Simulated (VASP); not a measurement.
# InPd (P4/mmm) in VASP: single point with PBEsol

Aim: the single point of InPd with PBEsol.

All numbers are computed with VASP 6.6.1; they aren't measurements. Logs are shortened: lines on timing, memory, paths and dates and some standing lists are left out, and cuts for length are marked.

### Step 1. The cell of the first run

Symmetry: P4/mmm, No. 123, tetragonal system. Conventional cell: a = 3.435 Å, b = 3.435 Å, c = 3.272 Å, α = 90.00°, β = 90.00°, γ = 90.00°. In (site symmetry 4/mmm) has 8 Pd at 2.93 Å and 6 In at 3.27 to 3.44 Å within 3.9 Å. Pd (site symmetry 4/mmm) has 8 In at 2.93 Å and 6 Pd at 3.27 to 3.44 Å within 3.9 Å.

### Step 2. Single point, PBEsol (strain +0.050 along x and y, +0.000 along z)

File INCAR:

```
ALGO = Normal
EDIFF = 1E-6
ENCUT = 500
GGA = PS
GGA_COMPAT = F
ISIF = 2
ISMEAR = 0
LASPH = T
LCHARG = T
LELF = T
LREAL = F
LVHAR = T
LWAVE = F
NBANDS = 18
NELM = 120
PREC = Accurate
SIGMA = 0.15
```

File KPOINTS:

```
k-points
0
Gamma
  14 14 14
```

File POSCAR:

```
InPd
1.0
    3.4354790190      0.0000000000      0.0000000000
    0.0000000000      3.4354790190      0.0000000000
    0.0000000000      0.0000000000      3.2718847800
In Pd
1 1
Direct
    0.0000000000      0.0000000000      0.0000000000
    0.5000000000      0.5000000000      0.5000000000
```

Potentials or basis: VASP PAW PBE potentials, release 64 (In_d, Pd).

Started as:

```sh
$ cat potpaw_PBE.64/In_d/POTCAR potpaw_PBE.64/Pd/POTCAR > POTCAR
$ mpirun -np 1 vasp_std > vasp.out
```

OUTCAR:

```text
EDIFF = 1E-6
   ENCUT = 500
   GGA = PS
   ISIF = 2
   ISMEAR = 0
   LASPH = T
   LREAL = F
   NELM = 120
   PREC = Accurate

 ion  position               nearest neighbor table
   1  0.000  0.000  0.000-   2 2.93   2 2.93   2 2.93   2 2.93   2 2.93   2 2.93   2 2.93   2 2.93

   2  0.500  0.500  0.500-   1 2.93   1 2.93   1 2.93   1 2.93   1 2.93   1 2.93   1 2.93   1 2.93

  LATTYP: Found a simple tetragonal cell.
 ALAT       =     3.4354790190
 C/A-ratio  =     0.9523809524

  Lattice vectors:

 A1 = (   3.4354790190,   0.0000000000,   0.0000000000)
 A2 = (   0.0000000000,   3.4354790190,   0.0000000000)
 A3 = (   0.0000000000,   0.0000000000,   3.2718847800)

Analysis of symmetry for initial positions (statically):
=====================================================================
 Subroutine PRICEL returns:
 Original cell was already a primitive cell.

 Routine SETGRP: Setting up the symmetry group for a
 simple tetragonal supercell.

 Subroutine GETGRP returns: Found 16 space group operations
 (whereof 16 operations were pure point group operations)
 out of a pool of 16 trial point group operations.

The static configuration has the point symmetry D_4h.

Analysis of symmetry for dynamics (positions and initial velocities):
=====================================================================
 Subroutine PRICEL returns:
 Original cell was already a primitive cell.

 Routine SETGRP: Setting up the symmetry group for a
 simple tetragonal supercell.

 Subroutine GETGRP returns: Found 16 space group operations
 (whereof 16 operations were pure point group operations)
 out of a pool of 16 trial point group operations.

The dynamic configuration has the point symmetry D_4h.

 Subroutine INISYM returns: Found 16 space group operations
 (whereof 16 operations are pure point group operations),
 and found     1 'primitive' translations

----------------------------------------------------------------------------------------

                                     Primitive cell

  volume of cell :      38.6165

  direct lattice vectors                    reciprocal lattice vectors
     3.435479019  0.000000000  0.000000000     0.291080223  0.000000000  0.000000000
     0.000000000  3.435479019  0.000000000     0.000000000  0.291080223  0.000000000
     0.000000000  0.000000000  3.271884780     0.000000000  0.000000000  0.305634234

  length of vectors
     3.435479019  3.435479019  3.271884780     0.291080223  0.291080223  0.305634234

[... 67 lines left out ...]
   ions per type =               1   1
   NGX,Y,Z   is equivalent  to a cutoff of  13.55, 13.55, 12.19 a.u.
   NGXF,Y,Z  is equivalent  to a cutoff of  27.10, 27.10, 24.39 a.u.
 SYSTEM =  unknown system
   PREC   = accura    normal or accurate (medium, high low for compatibility)
   ISTART =      0    job   : 0-new  1-cont  2-samecut
   ICHARG =      2    charge: 1-file 2-atom 10-const
   ISPIN  =      1    spin polarized calculation?
   LNONCOLLINEAR =      F non collinear calculations
   LSORBIT =      F    spin-orbit coupling
   LASPH  =      T    aspherical Exc in radial PAW
   ENCUT  =  500.0 eV  36.75 Ry    6.06 a.u.   6.26  6.26  5.97*2*pi/ulx,y,z
   NELM   =    120;   NELMIN=  2; NELMDL= -5     # of ELM steps
   EDIFF  = 0.1E-05   stopping-criterion for ELM
   LREAL  =      F    real-space projection
[... 7 lines left out ...]
   TEBEG  =    0.0;   TEEND  =   0.0 temperature during run
   PSTRESS=    0.0 pullay stress
   NELECT =      23.0000    total number of electrons
   NUPDOWN=      -1.0000    fix difference up-down
   EMIN   =  10.00;   EMAX   =-10.00  energy-range for DOS
   EFERMI =   0.00;   METHOD = LEGACY
   ISMEAR =     0;   SIGMA  =   0.15  broadening in eV -4-tet -1-fermi 0-gaus
   EFERMI_NEDOS =   21; number of points for ismear=-14 and -15
   IALGO  =     38    algorithm
   IMIX   =      4    mixing-type and parameters
     AMIX     =   0.40;   BMIX     =  1.00
     AMIX_MAG =   1.60;   BMIX_MAG =  1.00
  volume/ion in A,a.u.               =      19.31       130.30
  Fermi-wavevector in a.u.,A,eV,Ry     =   1.377399  2.602908 25.813371  1.897229
  Thomas-Fermi vector in A             =   2.502556
   LORBIT       =      0    0 simple, 1 ext, 2 COOP (PROOUT), +10 PAW based schemes
   GGA     = PS    functional components
   LHFCALC =     F    Hartree Fock is set to
   AEXX    =    0.0000 exact exchange contribution
   IVDW    =     0    specifies the selected vdW correction
   LEPSILON=     F    determine dielectric tensor
   LRPA    =     F    only Hartree local field effects (RPA)
 non-spin polarized calculation
 Gauss-broadening in eV      SIGMA  =   0.15
  energy-cutoff  :      500.00
  volume of cell :       38.62
 maximum number of plane-waves:       998
 NGX is ok and might be reduce to    28

 number of electron      22.9999994 magnetization

 Free energy of the ion-electron system (eV)
  ---------------------------------------------------
  ext. energy  EPLUGINS =         0.00000000
  ---------------------------------------------------
  free energy    TOTEN  =        -9.82382467 eV

  energy without entropy =       -9.81433650  energy(sigma->0) =       -9.81908059

 E-fermi :   8.8348     XC(G=0): -11.8575

 val. band max:        8.8259230978   @ k =   0.2143   0.0000   0.3571
 cond. band min:       8.8413697479   @ k =   0.5000   0.4286   0.3571
 fundamental gap:      0.0154466502
 Fermi energy:         8.8347818640

 k-point     1 :       0.0000    0.0000    0.0000
  band No.  band energies     occupation
      1      -5.7830      2.00000
      2      -5.7150      2.00000
      3      -5.4487      2.00000
      4      -5.4241      2.00000
      5      -5.4241      2.00000
      6      -0.4561      2.00000
[... 481 lines left out ...]
      5      -5.4458      2.00000
      6       1.8027      2.00000
[... 10 lines left out ...]
     17      21.7518      0.00000
     18      21.9975      0.00000

 [... further k-points ...]
[... 5 lines left out ...]
  --------------------------------------------------------------------------------------
  -------------------------------------------------------------------------------------
  Total       -2.8648025     -2.8648025     -2.5663457      0.0000000      0.0000000      0.0000000
  in kB     -118.8591647   -118.8591647   -106.4763468      0.0000000      0.0000000      0.0000000
  external PRESSURE =    -114.7315588 kB  Pullay stress =       0.0000000 kB

 VOLUME and BASIS-vectors are now :
 -----------------------------------------------------------------------------
  energy-cutoff  :      500.00
  volume of cell :       38.62
      direct lattice vectors                 reciprocal lattice vectors
     3.435479019  0.000000000  0.000000000     0.291080223  0.000000000  0.000000000
     0.000000000  3.435479019  0.000000000     0.000000000  0.291080223  0.000000000
     0.000000000  0.000000000  3.271884780     0.000000000  0.000000000  0.305634234

 POSITION                                       TOTAL-FORCE (eV/Angst)
 -----------------------------------------------------------------------------------
      0.00000      0.00000      0.00000         0.000000      0.000000      0.000000
      1.71774      1.71774      1.63594         0.000000      0.000000      0.000000
 -----------------------------------------------------------------------------------
    total drift:                                0.000000      0.000000      0.000000

  FREE ENERGIE OF THE ION-ELECTRON SYSTEM (eV)
  ---------------------------------------------------
  free  energy   TOTEN  =        -9.8238246732 eV

  energy  without entropy=       -9.8143364973  energy(sigma->0) =       -9.81908059
```

stdout:

```text
POSCAR found type information on POSCAR InPd
 POSCAR found :  2 types and       2 ions
 scaLAPACK will be used
 -----------------------------------------------------------------------------
|                                                                             |
|                                                                             |
|     You enforced a specific xc type in the INCAR file but a different       |
|     I HOPE YOU KNOW WHAT YOU ARE DOING!                                     |
|                                                                             |
 -----------------------------------------------------------------------------

 LDA part: xc-table for (Slater+PW92), standard interpolation
 POSCAR, INCAR and KPOINTS ok, starting setup
 FFT: planning ... GRIDC
 FFT: planning ... GRID_SOFT
 FFT: planning ... GRID
 WAVECAR not read
 entering main loop
```

Run time: 1.7 min. Hardware: 1 thread of Intel Xeon 8481C, shared host; peak memory 0.31 GiB.

What came out:

```yaml
Free_energy: -9.8238 eV
Pressure: -11.5 GPa
Band_gap_on_the_k_mesh: zero (an odd number of electrons rules out a gap without spin polarisation)
```

Caveat: the cell differs from its parent crystal (strain +0.050 along x and y, +0.000 along z); the cell stands under tension; the PAW data sets were made with another functional, which shifts forces and pressure a little; spin-orbit coupling is left out, which moves the levels of the heavy elements.
